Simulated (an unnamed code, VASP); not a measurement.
Tl3ICl2: VASP beside the unnamed code

```xyz
6
Lattice="7.5883 0.0000 0.0000 -3.7941 6.5716 0.0000 0.0000 0.0000 4.6970" Properties=species:S:1:pos:R:3 pbc="T T T"
Tl    3.7941    0.0000    2.3485
Tl   -1.8971    3.2858    2.3485
Tl    1.8971    3.2858    2.3485
I     0.0000    0.0000    2.3485
Cl    0.0000    4.3811    0.0000
Cl    3.7941    2.1905    0.0000
```

Alike in both runs: functional PBE; k mesh 2 × 2 × 2; occupations gaussian, width 0.15 eV; no spin polarisation.

The unnamed code relaxed the structure, and its values are those at the end. VASP's run is a single point on that final structure, the one shown.

|  | VASP | unnamed code |
| --- | --- | --- |
| version | VASP 6.6.1 | unnamed code |
| potentials or method | VASP PAW PBE potentials, release 64 (Tl_d, I, Cl) | scalar-relativistic, plane waves, PAW |
| plane-wave cutoff (eV) | 500 | 420 |
| valence electrons in the cell | 60 | 70 |

|  | VASP | unnamed code | unnamed code less VASP |
| --- | --- | --- | --- |
| gap on the k mesh at the Fermi level (eV) | 0.78 | 0.77 | -0.004 |
| least direct gap on the mesh (eV) | 0.78 | 0.77 | -0.004 |
| pressure (GPa) | 0.1 | 0.2 | +0.05 |

The functional is the same, so the differences come from potentials, cutoffs and numerics. VASP's potentials hold 60 valence electrons a cell and the unnamed code's 70, so a difference there can come from the potentials and not from the codes.

The k mesh is coarse, so the values compare programs but aren't converged. Neither program's run includes spin-orbit coupling.

Time and hardware:

|  | VASP | unnamed code |
| --- | --- | --- |
| wall time | not given | 33 s |
| run on | 1 core | 1 thread |
| processor | Intel Xeon 8259CL | Intel Xeon at 2.5 GHz (Skylake/Cascade Lake) |
| launch command | `mpirun -np 1 vasp_std > vasp.out` | `dft run input.yaml --threads 1 --pin off --max-ram 2560MiB --backend cpu --events-out ev --progress --plain --runs-dir out` |

Each time is that of a single run on a shared host, so it is rough. The unnamed code's time covers its whole relaxation, of 5 steps. The unnamed code was a development build. These times show the scale of the cost.
